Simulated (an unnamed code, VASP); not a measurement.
Si in VASP and in the unnamed code

Contents of INCAR:

```
PREC = Accurate ; ENCUT = 520
EDIFF = 1E-6 ; ISMEAR = 0
SIGMA = 0.03 ; LREAL = F
LASPH = T ; NELM = 60
ALGO = Normal ; ISIF = 2
LWAVE = F ; LCHARG = F
GGA = PE ; NBANDS = 26
```

File KPOINTS:

```
regular mesh
0
Gamma
  10 10 6
```

POSCAR

```
Si
1.0
    6.8787226371     -1.9109151862     -0.0337271026
    6.8787226371      1.9109151862     -0.0337271026
   -0.7735169406      0.0000000000      6.4667988959
Si
8
Direct
    0.0556621665      0.0556621665      0.8741221558
    0.9443378335      0.9443378335      0.1258778442
    0.5592302857      0.5592302857      0.6536328742
    0.4407697143      0.4407697143      0.3463671258
    0.2128935591      0.2128935591      0.0570686657
    0.7871064409      0.7871064409      0.9429313343
    0.7270257696      0.7270257696      0.5855965457
    0.2729742304      0.2729742304      0.4144034543
```

Input for the unnamed code:

```yaml
crystal:
  lattice:
    - [6.8787226371, -1.9109151862, -0.0337271026]
    - [6.8787226371, 1.9109151862, -0.0337271026]
    - [-0.7735169406, 0.0, 6.4667988959]
  atoms:
    - { symbol: Si, position: [0.0556621665, 0.0556621665, 0.8741221558] }
    - { symbol: Si, position: [0.9443378335, 0.9443378335, 0.1258778442] }
    - { symbol: Si, position: [0.5592302857, 0.5592302857, 0.6536328742] }
    - { symbol: Si, position: [0.4407697143, 0.4407697143, 0.3463671258] }
    - { symbol: Si, position: [0.2128935591, 0.2128935591, 0.0570686657] }
    - { symbol: Si, position: [0.7871064409, 0.7871064409, 0.9429313343] }
    - { symbol: Si, position: [0.7270257696, 0.7270257696, 0.5855965457] }
    - { symbol: Si, position: [0.2729742304, 0.2729742304, 0.4144034543] }
basis:
  ecutwfc: 420
kpoints:
  mp_grid: { grid: [10, 10, 6] }
hamiltonian:
  xc: pbe
  pseudopotentials: { kind: paw, paw: { folder: soft_1 } }
scf:
  occupations: { method: gaussian, width: 0.03 }
output:
  forces: true
  stress: true
  eigenvalues: true
```

Change from the starting cell: mode 4 frozen in at +0.000 Å, strain +e along z and -e/2 along x and y +0.0233.

Alike in both runs: task single point; functional PBE; k mesh 10 × 10 × 6; occupations gaussian, width 0.03 eV; no spin polarisation.

|  | VASP | unnamed code |
| --- | --- | --- |
| version | VASP 6.6.1 | unnamed code |
| potentials or method | VASP PAW PBE potentials, release 64 (Si) | scalar-relativistic, plane waves, PAW |
| plane-wave cutoff (eV) | 520 | 420 |
| valence electrons in the cell | 32 | 32 |

```csv
,VASP,unnamed code,unnamed code less VASP
gap on the k mesh at the Fermi level (eV),0.41,0.41,-0.003
least direct gap on the mesh (eV),0.72,0.72,-0.003
pressure (GPa),-0.1,-0.1,+0.06
"traceless stress, the component that is largest in VASP (GPa)",-3.17,-3.16,+0.008
rms of the force components (eV/Å),0.144,0.144,+0.0005
```

Atom by atom the forces differ by 0.002 eV/Å (rms over components). With one functional, cell and mesh, what is left measures potentials, basis and numerics.

Cost of the runs:

- unnamed code: 13 s of wall time on 4 threads of an Arm Neoverse V1, started by `dft run input.yaml --threads 4 --pin off --max-ram 8192MiB --backend cpu --events-out ev --progress --plain --runs-dir out`.

Each run was timed once on a host shared with other jobs, which can slow it. A run may also have computed things that aren't shown. The unnamed code was a development build. These times show the scale of the cost.
